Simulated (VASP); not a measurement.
# InAs (F-43m) in VASP: single point with PBE

Aim: the single point of InAs with PBE.

Everything below comes from runs of VASP 6.6.1. Logs are shortened: lines on timing, memory, paths and dates and some standing lists are left out, and cuts for length are marked.

**1. The cell of the first run**

It takes space group F-43m (No. 216, cubic). Conventional cell: a = 6.036 Å, b = 6.036 Å, c = 6.036 Å, α = 90.00°, β = 90.00°, γ = 90.00°. Within 3.4 Å of In (site symmetry -43m) lie 4 As at 2.61 Å. Within 3.4 Å of As (site symmetry -43m) lie 4 In at 2.61 Å.

**2. Single point, PBE**

Contents of INCAR:

```
  PREC = Accurate
  ENCUT = 500
  EDIFF = 1E-6
  ISMEAR = -1
  SIGMA = 0.05
  LREAL = F
  LASPH = T
  NELM = 120
  ALGO = Normal
  ISIF = 2
  LWAVE = F
  LCHARG = F
  GGA = PE
  NBANDS = 26
  GGA_COMPAT = F
```

Contents of KPOINTS:

```
regular mesh
0
Gamma
  4 4 2
```

Contents of POSCAR:

```
InAs
1.0
    0.0000000000      3.0180000000      3.0180000000
    3.0180000000      0.0000000000      3.0180000000
    6.0360000000      6.0360000000      0.0000000000
In As
2 2
Direct
    0.0000000000      0.0000000000      0.0000000000
    0.0000000000      0.0000000000      0.5000000000
    0.2500000000      0.2500000000      0.1250000000
    0.2500000000      0.2500000000      0.6250000000
```

Potentials or basis: VASP PAW PBE potentials, release 64 (In_d, As).

Started as:

```console
$ cat potpaw_PBE.64/In_d/POTCAR potpaw_PBE.64/As/POTCAR > POTCAR
$ mpirun -np 1 vasp_std > vasp.out
```

OUTCAR:

```text
PREC = Accurate
   ENCUT = 500
   EDIFF = 1E-6
   ISMEAR = -1
   LREAL = F
   LASPH = T
   NELM = 120
   ISIF = 2
   GGA = PE

 ion  position               nearest neighbor table
   1  0.000  0.000  0.000-   4 2.61   3 2.61   3 2.61   3 2.61
   2  0.000  0.000  0.500-   3 2.61   4 2.61   4 2.61   4 2.61
   3  0.250  0.250  0.125-   1 2.61   1 2.61   2 2.61   1 2.61
   4  0.250  0.250  0.625-   2 2.61   2 2.61   1 2.61   2 2.61

  LATTYP: Found a trigonal (rhomboedric) cell.
 ALAT       =     7.3925600437
 COS(alpha) =     0.8333333333

  Lattice vectors:

 A1 = (   6.0360000000,   3.0180000000,  -3.0180000000)
 A2 = (   3.0180000000,   3.0180000000,  -6.0360000000)
 A3 = (   3.0180000000,   6.0360000000,  -3.0180000000)

Analysis of symmetry for initial positions (statically):
=====================================================================
 Subroutine PRICEL returns following result:

  LATTYP: Found a face centered cubic cell.
 ALAT       =     6.0360000000

  Lattice vectors:

 A1 = (   0.0000000000,   3.0180000000,   3.0180000000)
 A2 = (   3.0180000000,   0.0000000000,   3.0180000000)
 A3 = (   3.0180000000,   3.0180000000,   0.0000000000)

   2 primitive cells build up your supercell.

 Routine SETGRP: Setting up the symmetry group for a
 trigonal (rhombohedral) supercell.

 Subroutine GETGRP returns: Found  6 space group operations
 (whereof  6 operations were pure point group operations)
 out of a pool of 12 trial point group operations.

The static configuration has the point symmetry C_3v.

Analysis of symmetry for dynamics (positions and initial velocities):
=====================================================================
 Subroutine PRICEL returns following result:

  LATTYP: Found a face centered cubic cell.
 ALAT       =     6.0360000000

  Lattice vectors:

 A1 = (   0.0000000000,   3.0180000000,   3.0180000000)
 A2 = (   3.0180000000,   0.0000000000,   3.0180000000)
 A3 = (   3.0180000000,   3.0180000000,   0.0000000000)

   2 primitive cells build up your supercell.

 Routine SETGRP: Setting up the symmetry group for a
 trigonal (rhombohedral) supercell.

 Subroutine GETGRP returns: Found  6 space group operations
 (whereof  6 operations were pure point group operations)
 out of a pool of 12 trial point group operations.

The dynamic configuration has the point symmetry C_3v.

 Subroutine INISYM returns: Found  6 space group operations
 (whereof  6 operations are pure point group operations),
 and found     2 'primitive' translations

----------------------------------------------------------------------------------------

                                     Primitive cell

  volume of cell :      54.9778

  direct lattice vectors                    reciprocal lattice vectors
     0.000000000  3.018000000  3.018000000    -0.165672631  0.165672631  0.165672631
     3.018000000  0.000000000  3.018000000     0.165672631 -0.165672631  0.165672631
     3.018000000  3.018000000  0.000000000     0.165672631  0.165672631 -0.165672631

  length of vectors
     4.268096531  4.268096531  4.268096531     0.286953414  0.286953414  0.286953414

  position of ions in fractional coordinates (direct lattice)
     0.000000000  0.000000000  0.000000000
     0.250000000  0.250000000  0.250000000

  ion indices of the primitive-cell ions
   primitive index   ion index
                 1           1
                 2           3

----------------------------------------------------------------------------------------

 KPOINTS: regular mesh

Automatic generation of k-mesh.
 Grid dimensions read from file:
 generate k-points for:    4    4    2

 Generating k-lattice:

  Cartesian coordinates                     Fractional coordinates (reciprocal lattice)
    -0.041418158  0.041418158  0.041418158     0.250000000  0.000000000  0.000000000
     0.041418158 -0.041418158  0.041418158     0.000000000  0.250000000  0.000000000
     0.041418158  0.041418158 -0.041418158     0.000000000  0.000000000  0.500000000

  Length of vectors
     0.071738354  0.071738354  0.071738354

  Shift w.r.t. Gamma in fractional coordinates (k-lattice)
     0.000000000  0.000000000  0.000000000

 -----------------------------------------------------------------------------
|                                                                             |
|           W    W    AA    RRRRR   N    N  II  N    N   GGGG   !!!           |
|           W    W   A  A   R    R  NN   N  II  NN   N  G    G  !!!           |
|           W    W  A    A  R    R  N N  N  II  N N  N  G       !!!           |
|           W WW W  AAAAAA  RRRRR   N  N N  II  N  N N  G  GGG   !            |
|           WW  WW  A    A  R   R   N   NN  II  N   NN  G    G                |
|           W    W  A    A  R    R  N    N  II  N    N   GGGG   !!!           |
|                                                                             |
|     Your reciprocal lattice and k-lattice belong to different lattice       |
|     classes:                                                                |
|                                                                             |
|        The reciprocal lattice is rhombohedral (trigonal),                   |
|        whereas your k-lattice is body-centered cubic.                       |
|                                                                             |
|     Results are often still useful ...                                      |
|                                                                             |
 -----------------------------------------------------------------------------

 Subroutine IBZKPT returns following result:
 ===========================================

 Found      8 irreducible k-points:

 Following reciprocal coordinates:
            Coordinates               Weight
  0.000000  0.000000  0.000000      1.000000
  0.250000  0.000000  0.000000      6.000000
  0.500000  0.000000  0.000000      3.000000
  0.250000  0.250000  0.000000      6.000000
  0.500000  0.250000  0.000000      6.000000
 -0.250000  0.250000  0.000000      6.000000
  0.000000  0.000000  0.500000      1.000000
  0.500000  0.000000  0.500000      3.000000
   k-points           NKPTS =      8   k-points in BZ     NKDIM =      8   number of bands    NBANDS=     26
   number of dos      NEDOS =    301   number of ions     NIONS =      4
   total plane-waves  NPLWV =  65536
   dimension x,y,z NGX =    32 NGY =   32 NGZ =   64
   dimension x,y,z NGXF=    64 NGYF=   64 NGZF=  128
   ions per type =               2   2
   NGX,Y,Z   is equivalent  to a cutoff of  12.46, 12.46, 12.46 a.u.
   NGXF,Y,Z  is equivalent  to a cutoff of  24.93, 24.93, 24.93 a.u.
 SYSTEM =  unknown system
   PREC   = accura    normal or accurate (medium, high low for compatibility)
   ISTART =      0    job   : 0-new  1-cont  2-samecut
   ICHARG =      2    charge: 1-file 2-atom 10-const
   ISPIN  =      1    spin polarized calculation?
   LNONCOLLINEAR =      F non collinear calculations
   LSORBIT =      F    spin-orbit coupling
   LASPH  =      T    aspherical Exc in radial PAW
   ENCUT  =  500.0 eV  36.75 Ry    6.06 a.u.   7.78  7.78 15.56*2*pi/ulx,y,z
   NELM   =    120;   NELMIN=  2; NELMDL= -5     # of ELM steps
   EDIFF  = 0.1E-05   stopping-criterion for ELM
   LREAL  =      F    real-space projection
   EDIFFG = 0.1E-04   stopping-criterion for IOM
   NSW    =      0    number of steps for IOM
   IBRION =     -1    ionic relax: 0-MD 1-quasi-New 2-CG
   NFREE  =      0    steps in history (QN), initial steepest desc. (CG)
   ISIF   =      2    stress and relaxation
   ISYM   =      2    0-nonsym 1-usesym 2-fastsym
   POTIM  = 0.5000    time-step for ionic-motion
   TEBEG  =    0.0;   TEEND  =   0.0 temperature during run
   PSTRESS=    0.0 pullay stress
   NELECT =      36.0000    total number of electrons
   NUPDOWN=      -1.0000    fix difference up-down
   EMIN   =  10.00;   EMAX   =-10.00  energy-range for DOS
   EFERMI =   0.00;   METHOD = LEGACY
   ISMEAR =    -1;   SIGMA  =   0.05  broadening in eV -4-tet -1-fermi 0-gaus
   EFERMI_NEDOS =   21; number of points for ismear=-14 and -15
   IALGO  =     38    algorithm
   IMIX   =      4    mixing-type and parameters
     AMIX     =   0.40;   BMIX     =  1.00
     AMIX_MAG =   1.60;   BMIX_MAG =  1.00
  volume/ion in A,a.u.               =      27.49       185.50
  Fermi-wavevector in a.u.,A,eV,Ry     =   1.128331  2.132236 17.321990  1.273130
  Thomas-Fermi vector in A             =   2.265020
   LORBIT       =      0    0 simple, 1 ext, 2 COOP (PROOUT), +10 PAW based schemes
   GGA     = PE    functional components
   LHFCALC =     F    Hartree Fock is set to
   AEXX    =    0.0000 exact exchange contribution
   IVDW    =     0    specifies the selected vdW correction
   LEPSILON=     F    determine dielectric tensor
   LRPA    =     F    only Hartree local field effects (RPA)
 non-spin polarized calculation
  energy-cutoff  :      500.00
  volume of cell :      109.96
 maximum number of plane-waves:      2815
   NGX = 15   NGY = 15   NGZ = 31

 number of electron      35.9999982 magnetization

 Free energy of the ion-electron system (eV)
  ---------------------------------------------------
  ext. energy  EPLUGINS =         0.00000000
  ---------------------------------------------------
  free energy    TOTEN  =       -15.05610207 eV

  energy without entropy =      -15.04993891  energy(sigma->0) =      -15.05302049

 E-fermi :   4.6392     XC(G=0):  -9.0969

 val. band max:        4.6035381487   @ k =   0.0000   0.0000   0.0000
 cond. band min:       5.5552376276   @ k =   0.0000   0.0000   0.0000
 fundamental gap:      0.9516994789
 Fermi energy:         4.6392108827

 k-point     1 :       0.0000    0.0000    0.0000
  band No.  band energies     occupation
      1      -9.9600      2.00000
      2      -9.8367      2.00000
      3      -9.8367      2.00000
      4      -9.8367      2.00000
      5      -9.8048      2.00000
      6      -9.8048      2.00000
[... 18 lines left out ...]
     25       9.2574      0.00000
     26      11.4492      0.00000
[... 180 lines left out ...]
      4      -9.7865      2.00000
      5      -9.7774      2.00000
      6      -9.7774      2.00000
[... 18 lines left out ...]
     25      11.1653      0.00000
     26      11.1653      0.00000

------------------------ aborting loop because EDIFF is reached ----------------------------------------

  FORCE on cell =-STRESS in cart. coord.  units (eV):
  Direction    XX          YY          ZZ          XY          YZ          ZX
  --------------------------------------------------------------------------------------
  -------------------------------------------------------------------------------------
  Total        3.3902734      3.3902734      3.3902734      0.0000167     -0.0000167     -0.0000167
  in kB       49.4000743     49.4000743     49.4000743      0.0002437     -0.0002437     -0.0002437
  external PRESSURE =      49.4000743 kB  Pullay stress =       0.0000000 kB

 VOLUME and BASIS-vectors are now :
 -----------------------------------------------------------------------------
  energy-cutoff  :      500.00
  volume of cell :      109.96
      direct lattice vectors                 reciprocal lattice vectors
     0.000000000  3.018000000  3.018000000    -0.165672631  0.165672631  0.165672631
     3.018000000  0.000000000  3.018000000     0.165672631 -0.165672631  0.165672631
     6.036000000  6.036000000  0.000000000     0.082836315  0.082836315 -0.082836315

 POSITION                                       TOTAL-FORCE (eV/Angst)
 -----------------------------------------------------------------------------------
      0.00000      0.00000      0.00000        -0.000002     -0.000002      0.000002
      3.01800      3.01800      0.00000        -0.000002     -0.000002      0.000002
      1.50900      1.50900      1.50900         0.000002      0.000002     -0.000002
      4.52700      4.52700      1.50900         0.000002      0.000002     -0.000002
 -----------------------------------------------------------------------------------
    total drift:                               -0.000009     -0.000009      0.000008

  FREE ENERGIE OF THE ION-ELECTRON SYSTEM (eV)
  ---------------------------------------------------
  free  energy   TOTEN  =       -15.0561020696 eV

  energy  without entropy=      -15.0499389065  energy(sigma->0) =      -15.05302049
```

Run time: 25 s. Hardware: 1 thread of AMD EPYC 7R43 (Zen 3), shared host; peak memory 0.2 GiB.

What came out:

* Free energy: -15.0561 eV
* Pressure: 4.9 GPa
* Band gap on the k mesh: zero (filled and empty bands touch)

Levels at points of the mesh, in eV from the Fermi level:
```
           k point  band 16  band 17  band 18  band 19  band 20  band 21
(0.00, 0.00, 0.00)    -0.21    -0.04    -0.04    -0.04     0.92     3.85
(0.50, 0.00, 0.00)    -2.39    -1.04    -1.04     0.92     1.48     2.01
(0.00, 0.00, 0.50)    -0.62    -0.62    -0.62     1.21     1.21     4.57
(0.50, 0.00, 0.50)    -2.80    -1.81    -1.81     2.23     2.23     4.19
```

Caveat: the k points lie up to 0.45 Å⁻¹ apart; semilocal functionals underestimate gaps, and a narrow one can read as zero; spin-orbit coupling is left out, which moves the levels of the heavy elements.

The gap in the log of VASP goes by the Fermi energy; the results here count the filled bands.